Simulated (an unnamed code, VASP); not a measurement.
# Sr3SiTe: VASP beside the unnamed code

```
Sr Si Te
1.0
     5.94513    0.00000    0.00000
     0.00000    5.94513    0.00000
     0.00000    0.00000    6.14764
Sr Si Te
3 1 1
Direct
  0.50000 0.00000 0.93814
  0.00000 0.50000 0.93814
  0.00000 0.00000 0.48848
  0.00000 0.00000 0.00551
  0.50000 0.50000 0.62973
```

Alike in both runs: functional PBE; k mesh 4 × 4 × 4; occupations gaussian, width 0.1 eV; no spin polarisation.

The unnamed code relaxed the structure, and its values are those at the end. VASP's run is a single point on that final structure, the one shown.

```csv
,VASP,unnamed code
version,VASP 6.6.1,unnamed code
potentials or method,"VASP PAW PBE potentials, release 64 (Sr_sv, Si, Te)","scalar-relativistic, plane waves, PAW"
plane-wave cutoff (eV),520,420
valence electrons in the cell,40,50
```

VASP gave:

| Item | Value |
| --- | --- |
| gap on the k mesh at the Fermi level (eV) | none |
| pressure (GPa) | 0.2 |
| rms of the force components (eV/Å) | 0.007 |

Estimate the unnamed code's values.

gap on the k mesh at the Fermi level (eV): none; pressure (GPa): 0.2; rms of the force components (eV/Å): 0.006.

A gap of «none» marks a metal or a gap that the smearing closes. VASP's potentials hold 40 valence electrons a cell and the unnamed code's 50, so a difference there can come from the potentials and not from the codes.

Neither program's run includes spin-orbit coupling.

How long it took:

|  | VASP | unnamed code |
| --- | --- | --- |
| wall time | not given | 181 s |
| run on | 1 core | 1 thread |
| processor | Intel Xeon Platinum 8488C (Sapphire Rapids) | Intel Xeon at 2.5 GHz (Skylake/Cascade Lake) |
| launch command | `mpirun -np 1 vasp_std > vasp.out` | `dft run input.yaml --threads 1 --pin off --max-ram 2560MiB --backend cpu --events-out ev --progress --plain --runs-dir out` |

Each time is that of a single run on a shared host, so it is rough. The unnamed code's time covers its whole relaxation, of 11 steps. The unnamed code was a development build.
